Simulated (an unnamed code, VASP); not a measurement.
# Two plane-wave programs on GaSb

INCAR

```
SYSTEM = GaSb
PREC = Accurate
ENCUT = 520
EDIFF = 1E-6
ISMEAR = 0
SIGMA = 0.15
LREAL = .FALSE.
LASPH = .TRUE.
NELM = 100
ALGO = Normal
ISIF = 2
LWAVE = .FALSE.
LCHARG = .FALSE.
GGA = PE
NBANDS = 16
```

File KPOINTS:

```
Automatic mesh
0
G
  14 14 14
  0 0 0
```

POSCAR

```
GaSb
1.0
    0.0000000000      3.0924021133      3.1762552520
    3.1762552520      0.0000000000      3.1762552520
    3.1762552520      3.0924021133      0.0000000000
Ga Sb
1 1
Direct
    0.0000000000      0.0000000000      0.0000000000
    0.7500000000      0.7500000000      0.7500000000
```

Input for the unnamed code:

```yaml
crystal:
  lattice:
    - [0.0, 3.0924021133, 3.176255252]
    - [3.176255252, 0.0, 3.176255252]
    - [3.176255252, 3.0924021133, 0.0]
  atoms:
    - { symbol: Ga, position: [0.0, 0.0, 0.0] }
    - { symbol: Sb, position: [0.75, 0.75, 0.75] }
basis:
  ecutwfc: 420
kpoints:
  mp_grid: { grid: [14, 14, 14] }
hamiltonian:
  xc: pbe
  pseudopotentials: { kind: paw, paw: { folder: soft_1 } }
scf:
  occupations: { method: gaussian, width: 0.15 }
output:
  forces: true
  stress: true
  eigenvalues: true
```

Alike in both runs: task single point; functional PBE; k mesh 14 × 14 × 14; occupations gaussian, width 0.15 eV; no spin polarisation.

```csv
,VASP,unnamed code
version,VASP 6.6.1,unnamed code
potentials or method,"VASP PAW PBE potentials, release 64 (Ga_d, Sb)","scalar-relativistic, plane waves, PAW"
plane-wave cutoff (eV),520,420
valence electrons in the cell,18,28
```

The unnamed code gave:

* pressure (GPa): -1.6
* traceless stress, the component that is largest in VASP (GPa): 0.69

Which values does VASP return?

Pressure (GPa): -1.5; traceless stress, the component that is largest in VASP (GPa): 0.69.

With one functional, cell and mesh, what is left measures potentials, basis and numerics. VASP's potentials hold 18 valence electrons a cell and the unnamed code's 28, so a difference there can come from the potentials and not from the codes.

Neither program's run includes spin-orbit coupling.

Run times:

- unnamed code: 12 s of wall time on 1 thread of an Intel Xeon 6975P-C (Granite Rapids), started by `dft run input.yaml --threads 1 --pin off --max-ram 2048MiB --backend cpu --events-out ev --progress --plain --runs-dir out`.

Each time is that of a single run on a shared host, so it is rough. A run may also have computed things that aren't shown. The unnamed code was a development build. These times show the scale of the cost.
